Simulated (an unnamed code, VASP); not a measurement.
Two plane-wave programs on AlCu5

```
Al Cu
1.0
     2.65489    0.00000    0.00000
     0.00000    3.57630    0.00000
     0.00000    0.00000    7.83549
Al Cu
1 5
Direct
  0.50000 0.50000 0.50000
  0.50000 0.50000 0.83634
  0.00000 0.00000 0.67044
  0.00000 0.00000 0.32956
  0.50000 0.50000 0.16366
  0.00000 0.00000 0.00000
```

Change from the starting cell: the structure that the rattled cell fell into.

Alike in both runs: functional PBE; k mesh 14 × 12 × 6; occupations gaussian, width 0.1 eV; no spin polarisation.

The unnamed code relaxed the structure, and its values are those at the end. VASP's run is a single point on that final structure, the one shown.

|  | VASP | unnamed code |
| --- | --- | --- |
| version | VASP 6.6.1 | unnamed code |
| potentials or method | VASP PAW PBE potentials, release 64 (Al, Cu) | scalar-relativistic, plane waves, PAW |
| plane-wave cutoff (eV) | 520 | 420 |
| valence electrons in the cell | 58 | 98 |

```tsv
	VASP	unnamed code	unnamed code less VASP
gap on the k mesh at the Fermi level (eV)	none	none	-
pressure (GPa)	0.5	0.0	-0.46
```

A gap of «none» marks a metal or a gap that the smearing closes. VASP's potentials hold 58 valence electrons a cell and the unnamed code's 98, so a difference there can come from the potentials and not from the codes.

Run times:

|  | unnamed code | VASP |
| --- | --- | --- |
| wall time | 195 s | not given |
| run on | 4 threads | 1 core |
| processor | Intel Xeon Platinum 8259CL (Skylake/Cascade Lake) | Intel Xeon 8259CL |
| launch command | `dft run input.yaml --threads 4 --pin off --max-ram 8192MiB --backend cpu --events-out ev --progress --plain --runs-dir out` | `mpirun -np 1 vasp_std > vasp.out` |

Each run was timed once on a host shared with other jobs, which can slow it. The unnamed code's time covers its whole relaxation, of 9 steps. The unnamed code was a development build. These times show the scale of the cost.
